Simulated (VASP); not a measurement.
# HfS2 (P-3m1) in VASP: relaxation of cell and atoms with PBEsol

Aim: the relaxation of cell and atoms of HfS2 with PBEsol.

Everything below comes from runs of VASP 6.6.1. Logs are shortened: lines on timing, memory, paths and dates and some standing lists are left out, and cuts for length are marked.

### 1 The cell of the first run

Symmetry: P-3m1, No. 164, trigonal system. The conventional cell has a = 3.594 Å, b = 3.594 Å, c = 5.932 Å, α = 90.00°, β = 90.00°, γ = 120.00°. Within 3.3 Å of Hf (site symmetry -3m) lie 6 S at 2.53 Å. Within 3.3 Å of S (site symmetry 3m) lie 3 Hf at 2.53 Å.

### 2 Relaxation of cell and atoms, PBEsol

Input file INCAR:

```
PREC = Accurate ; ENCUT = 500
EDIFF = 1E-7 ; ISMEAR = 0
SIGMA = 0.02 ; LREAL = F
LASPH = T ; NELM = 120
ALGO = Normal ; ISIF = 3
LWAVE = F ; LCHARG = F
GGA = PS ; IBRION = 2
NSW = 80 ; EDIFFG = -0.015
GGA_COMPAT = F ; NELMIN = 4
KPAR = 4
```

Input file KPOINTS:

```
Automatic mesh
0
Gamma
  6 6 6
```

Input file POSCAR:

```
HfS2
1.0
    0.0000000000      0.0000000000     -5.9322072272
   -3.5937429762      6.2245454242      0.0000000000
    7.1874859524     -0.0000000001      0.0000000000
Hf S
4 8
Direct
    0.0000000000      0.5000000000      0.5000000000
    0.0000000000      0.0000000000      0.5000000000
    0.0000000000      0.5000000000      0.0000000000
    0.0000000000      0.0000000000      0.0000000000
    0.2441100835      0.1666666667      0.3333333333
    0.2441100835      0.6666666667      0.3333333333
    0.2441100835      0.1666666667      0.8333333333
    0.2441100835      0.6666666667      0.8333333333
    0.7558899165      0.3333333333      0.1666666667
    0.7558899165      0.8333333333      0.1666666667
    0.7558899165      0.3333333333      0.6666666667
    0.7558899165      0.8333333333      0.6666666667
```

Potentials or basis: VASP PAW PBE potentials, release 64 (Hf_pv, S).

Run with:

```sh
> cat potpaw_PBE.64/Hf_pv/POTCAR potpaw_PBE.64/S/POTCAR > POTCAR
> mpirun -np 4 vasp_std > vasp.out
```

OUTCAR:

```text
PREC = Accurate
   ENCUT = 500
   EDIFF = 1E-7
   ISMEAR = 0
   LREAL = F
   LASPH = T
   NELM = 120
   ISIF = 3
   GGA = PS
   IBRION = 2
   NSW = 80
   EDIFFG = -0.015
   NELMIN = 4

 ion  position               nearest neighbor table
   1  0.000  0.500  0.500-   8 2.53   9 2.53   5 2.53  12 2.53  11 2.53   6 2.53   4 3.59   4 3.59
                             3 3.59   3 3.59   2 3.59   2 3.59
   2  0.000  0.000  0.500-   7 2.53  10 2.53   6 2.53  11 2.53   5 2.53  12 2.53   3 3.59   3 3.59
                             4 3.59   4 3.59   1 3.59   1 3.59
   3  0.000  0.500  0.000-   6 2.53  11 2.53  10 2.53   7 2.53   8 2.53   9 2.53   2 3.59   2 3.59
                             1 3.59   1 3.59   4 3.59   4 3.59
   4  0.000  0.000  0.000-   5 2.53  12 2.53   9 2.53   8 2.53  10 2.53   7 2.53   1 3.59   1 3.59
                             2 3.59   2 3.59   3 3.59   3 3.59
   5  0.244  0.167  0.333-   4 2.53   1 2.53   2 2.53
   6  0.244  0.667  0.333-   3 2.53   2 2.53   1 2.53
   7  0.244  0.167  0.833-   2 2.53   3 2.53   4 2.53
   8  0.244  0.667  0.833-   1 2.53   4 2.53   3 2.53
   9  0.756  0.333  0.167-   1 2.53   4 2.53   3 2.53
  10  0.756  0.833  0.167-   2 2.53   3 2.53   4 2.53
  11  0.756  0.333  0.667-   3 2.53   2 2.53   1 2.53
  12  0.756  0.833  0.667-   4 2.53   1 2.53   2 2.53
[... 5 lines left out ...]
  Lattice vectors:

 A1 = (  -3.5937429762,   6.2245454242,   0.0000000000)
 A2 = (   7.1874859524,  -0.0000000001,   0.0000000000)
 A3 = (   0.0000000000,   0.0000000000,  -5.9322072272)

Analysis of symmetry for initial positions (statically):
=====================================================================
 Subroutine PRICEL returns following result:

  LATTYP: Found a hexagonal cell.
 ALAT       =     3.5937429762
 C/A-ratio  =     1.6507043677

  Lattice vectors:

 A1 = (  -1.7968714881,   3.1122727121,   0.0000000000)
 A2 = (   3.5937429762,  -0.0000000000,   0.0000000000)
 A3 = (   0.0000000000,   0.0000000000,  -5.9322072272)

   4 primitive cells build up your supercell.

 Routine SETGRP: Setting up the symmetry group for a
 hexagonal supercell.

 Subroutine GETGRP returns: Found 12 space group operations
 (whereof 12 operations were pure point group operations)
 out of a pool of 24 trial point group operations.

The static configuration has the point symmetry D_3d.

Analysis of symmetry for dynamics (positions and initial velocities):
=====================================================================
 Subroutine PRICEL returns following result:

  LATTYP: Found a hexagonal cell.
 ALAT       =     3.5937429762
 C/A-ratio  =     1.6507043677

  Lattice vectors:

 A1 = (  -1.7968714881,   3.1122727121,   0.0000000000)
 A2 = (   3.5937429762,  -0.0000000000,   0.0000000000)
 A3 = (   0.0000000000,   0.0000000000,  -5.9322072272)

   4 primitive cells build up your supercell.

 Routine SETGRP: Setting up the symmetry group for a
 hexagonal supercell.

 Subroutine GETGRP returns: Found 12 space group operations
 (whereof 12 operations were pure point group operations)
 out of a pool of 24 trial point group operations.

The dynamic configuration has the point symmetry D_3d.

 Subroutine INISYM returns: Found 12 space group operations
 (whereof 12 operations are pure point group operations),
 and found     4 'primitive' translations

----------------------------------------------------------------------------------------

                                     Primitive cell

  volume of cell :      66.3500

  direct lattice vectors                    reciprocal lattice vectors
    -1.796871488  3.112272712  0.000000000     0.000000000  0.321308604  0.000000000
     3.593742976 -0.000000000  0.000000000     0.278261413  0.160654302  0.000000000
     0.000000000  0.000000000 -5.932207227     0.000000000  0.000000000 -0.168571320

  length of vectors
     3.593742976  3.593742976  5.932207227     0.321308604  0.321308604  0.168571320

  position of ions in fractional coordinates (direct lattice)
     0.000000000  0.000000000  0.000000000
     0.333333333  0.666666667  0.244110083
     0.666666667  0.333333333  0.755889917

  ion indices of the primitive-cell ions
   primitive index   ion index
                 1           1
                 2           6
                 3          11

----------------------------------------------------------------------------------------

 KPOINTS: Automatic mesh

Automatic generation of k-mesh.
 Grid dimensions read from file:
 generate k-points for:    6    6    6

 Generating k-lattice:

  Cartesian coordinates                     Fractional coordinates (reciprocal lattice)
     0.000000000  0.000000000 -0.028095220     0.166666667  0.000000000  0.000000000
     0.000000000  0.026775717  0.000000000     0.000000000  0.166666667  0.000000000
     0.023188451  0.013387858  0.000000000     0.000000000  0.000000000  0.166666667

  Length of vectors
     0.028095220  0.026775717  0.026775717

  Shift w.r.t. Gamma in fractional coordinates (k-lattice)
     0.000000000  0.000000000  0.000000000

 Subroutine IBZKPT returns following result:
 ===========================================

 Found     34 irreducible k-points:

 Following reciprocal coordinates:
            Coordinates               Weight
  0.000000  0.000000  0.000000      1.000000
  0.166667  0.000000  0.000000      2.000000
  0.333333  0.000000  0.000000      2.000000
  0.500000  0.000000  0.000000      1.000000
  0.000000  0.166667 -0.000000      6.000000
  0.166667  0.166667 -0.000000      6.000000
[... 16 lines left out ...]
  0.333333  0.166667  0.166667     12.000000
  0.500000  0.166667  0.166667      6.000000
 [... further k-points ...]
   k-points           NKPTS =     34   k-points in BZ     NKDIM =     34   number of bands    NBANDS=     52
   number of dos      NEDOS =    301   number of ions     NIONS =     12
   total plane-waves  NPLWV = 139968
   dimension x,y,z NGX =    48 NGY =   54 NGZ =   54
   dimension x,y,z NGXF=    96 NGYF=  108 NGZF=  108
   ions per type =               4   8
   NGX,Y,Z   is equivalent  to a cutoff of  13.45, 12.49, 12.49 a.u.
   NGXF,Y,Z  is equivalent  to a cutoff of  26.90, 24.98, 24.98 a.u.
 SYSTEM =  unknown system
   PREC   = accura    normal or accurate (medium, high low for compatibility)
   ISTART =      0    job   : 0-new  1-cont  2-samecut
   ICHARG =      2    charge: 1-file 2-atom 10-const
   ISPIN  =      1    spin polarized calculation?
   LNONCOLLINEAR =      F non collinear calculations
   LSORBIT =      F    spin-orbit coupling
   LASPH  =      T    aspherical Exc in radial PAW
   ENCUT  =  500.0 eV  36.75 Ry    6.06 a.u.  10.82 13.10 13.10*2*pi/ulx,y,z
   NELM   =    120;   NELMIN=  4; NELMDL= -5     # of ELM steps
   EDIFF  = 0.1E-06   stopping-criterion for ELM
   LREAL  =      F    real-space projection
   EDIFFG = -.1E-01   stopping-criterion for IOM
   NSW    =     80    number of steps for IOM
   IBRION =      2    ionic relax: 0-MD 1-quasi-New 2-CG
   NFREE  =      1    steps in history (QN), initial steepest desc. (CG)
   ISIF   =      3    stress and relaxation
   ISYM   =      2    0-nonsym 1-usesym 2-fastsym
   POTIM  = 0.5000    time-step for ionic-motion
   TEBEG  =    0.0;   TEEND  =   0.0 temperature during run
   PSTRESS=    0.0 pullay stress
   NELECT =      88.0000    total number of electrons
   NUPDOWN=      -1.0000    fix difference up-down
   EMIN   =  10.00;   EMAX   =-10.00  energy-range for DOS
   EFERMI =   0.00;   METHOD = LEGACY
   ISMEAR =     0;   SIGMA  =   0.02  broadening in eV -4-tet -1-fermi 0-gaus
   EFERMI_NEDOS =   21; number of points for ismear=-14 and -15
   IALGO  =     38    algorithm
   IMIX   =      4    mixing-type and parameters
     AMIX     =   0.40;   BMIX     =  1.00
     AMIX_MAG =   1.60;   BMIX_MAG =  1.00
  volume/ion in A,a.u.               =      22.12       149.25
  Fermi-wavevector in a.u.,A,eV,Ry     =   1.133101  2.141251 17.468772  1.283919
  Thomas-Fermi vector in A             =   2.269804
   LORBIT       =      0    0 simple, 1 ext, 2 COOP (PROOUT), +10 PAW based schemes
   GGA     = PS    functional components
   LHFCALC =     F    Hartree Fock is set to
   AEXX    =    0.0000 exact exchange contribution
   IVDW    =     0    specifies the selected vdW correction
   LEPSILON=     F    determine dielectric tensor
   LRPA    =     F    only Hartree local field effects (RPA)
 conjugate gradient relaxation of ions
 non-spin polarized calculation
 Gauss-broadening in eV      SIGMA  =   0.02
  energy-cutoff  :      500.00
  volume of cell :      265.40
 maximum number of plane-waves:      6752
 NGX is ok and might be reduce to    48

--------------------------------------- Ionic step        1  -------------------------------------------

 number of electron      88.0000009 magnetization

 Free energy of the ion-electron system (eV)
  ---------------------------------------------------
  ext. energy  EPLUGINS =         0.00000000
  ---------------------------------------------------
  free energy    TOTEN  =       -96.26384191 eV

  energy without entropy =      -96.26384191  energy(sigma->0) =      -96.26384191

------------------------ aborting loop because EDIFF is reached ----------------------------------------

  FORCE on cell =-STRESS in cart. coord.  units (eV):
  Direction    XX          YY          ZZ          XY          YZ          ZX
  --------------------------------------------------------------------------------------
  -------------------------------------------------------------------------------------
  Total       -0.8482847     -0.8482847     -0.5144666      0.0000000      0.0000000     -0.0000000
  in kB       -5.1209583     -5.1209583     -3.1057520      0.0000000      0.0000000     -0.0000000
  external PRESSURE =      -4.4492229 kB  Pullay stress =       0.0000000 kB
[... 77 lines left out ...]
  energy  without entropy=      -96.2624951220  energy(sigma->0) =      -96.26249512

--------------------------------------- Ionic step        3  -------------------------------------------

 number of electron      88.0000009 magnetization

 Free energy of the ion-electron system (eV)
  ---------------------------------------------------
  ext. energy  EPLUGINS =         0.00000000
  ---------------------------------------------------
  free energy    TOTEN  =       -96.26547777 eV

  energy without entropy =      -96.26547777  energy(sigma->0) =      -96.26547777

 E-fermi :   3.4563     XC(G=0):  -9.8805

 val. band max:        3.2829972095   @ k =   0.0000   0.1667  -0.0000
 cond. band min:       4.2286891792   @ k =   0.5000   0.0000   0.0000
 fundamental gap:      0.9456919697
 Fermi energy:         3.4562950487

 k-point     1 :       0.0000    0.0000    0.0000
  band No.  band energies     occupation
      1     -27.4135      2.00000
      2     -27.4135      2.00000
      3     -27.4135      2.00000
      4     -27.3125      2.00000
      5     -27.2675      2.00000
      6     -27.2675      2.00000
[... 1309 lines left out ...]
     51       6.8594      0.00000
     52       6.8594      0.00000

 [... further k-points ...]
[... 5 lines left out ...]
  --------------------------------------------------------------------------------------
  -------------------------------------------------------------------------------------
  Total       -0.0658739     -0.0658739      0.1533792      0.0000000      0.0000000     -0.0000000
  in kB       -0.3991831     -0.3991831      0.9294483      0.0000000      0.0000000     -0.0000000
  external PRESSURE =       0.0436941 kB  Pullay stress =       0.0000000 kB
[... 27 lines left out ...]
  FREE ENERGIE OF THE ION-ELECTRON SYSTEM (eV)
  ---------------------------------------------------
  free  energy   TOTEN  =       -96.2654777732 eV

  energy  without entropy=      -96.2654777732  energy(sigma->0) =      -96.26547777

 reached required accuracy - stopping structural energy minimisation
```

It took 9.1 min on 4 MPI ranks of Oxide Virtual Turin-like, shared host; peak memory 0.58 GiB.

What came out:

| Item | Value |
| --- | --- |
| Free energy | -96.2655 eV |
| Relaxed volume | 22.03 Å³/atom |
| Relaxed cell | a = 5.927 Å, b = 7.177 Å, c = 7.177 Å, α = 120.00°, β = 90.00°, γ = 90.00° |
| Space group after relaxing (to 0.1 Å) | P-3m1 (No. 164) |
| Energy gained by relaxing | 0.1 meV/atom |
| Ionic steps | 3 |
| Pressure after relaxing | 0.0 GPa |
| Largest force after relaxing | 0.012 eV/Å |
| Band gap on the k mesh | 0.95 eV |

Forces on the atoms (eV/Å):
```
Hf   0.000  0.000  0.000
Hf   0.000  0.000  0.000
Hf   0.000  0.000  0.000
Hf   0.000  0.000  0.000
S    0.000  0.000 -0.012
S    0.000  0.000 -0.012
S    0.000  0.000 -0.012
S    0.000  0.000 -0.012
S    0.000  0.000  0.012
S    0.000  0.000  0.012
S    0.000  0.000  0.012
S    0.000  0.000  0.012
```

Stress tensor (GPa, compression positive):
```
-0.04  0.00  0.00
 0.00 -0.04  0.00
 0.00  0.00  0.09
```

The path:
```tsv
step	energy change (eV)	largest force (eV/Å)	pressure (GPa)	volume (Å³)
1	0.0000	0.0447	-0.44	265.40
2	0.0013	0.0889	0.61	263.05
3	-0.0016	0.0118	0.00	264.39
```

Final structure:
```
Hf S
1.0
     0.00000    0.00000   -5.92697
    -3.58851    6.21548    0.00000
     7.17702    0.00000    0.00000
Hf S
4 8
Direct
  0.00000 0.50000 0.50000
  0.00000 0.00000 0.50000
  0.00000 0.50000 0.00000
  0.00000 0.00000 0.00000
  0.24396 0.16667 0.33333
  0.24396 0.66667 0.33333
  0.24396 0.16667 0.83333
  0.24396 0.66667 0.83333
  0.75604 0.33333 0.16667
  0.75604 0.83333 0.16667
  0.75604 0.33333 0.66667
  0.75604 0.83333 0.66667
```

Caveat: the PAW data sets were made with another functional, which shifts forces and pressure a little; spin-orbit coupling is left out, which moves the levels of the heavy elements; this functional lacks dispersion, which binds layers or chains, so the pressure and a relaxed spacing across them are unreliable.
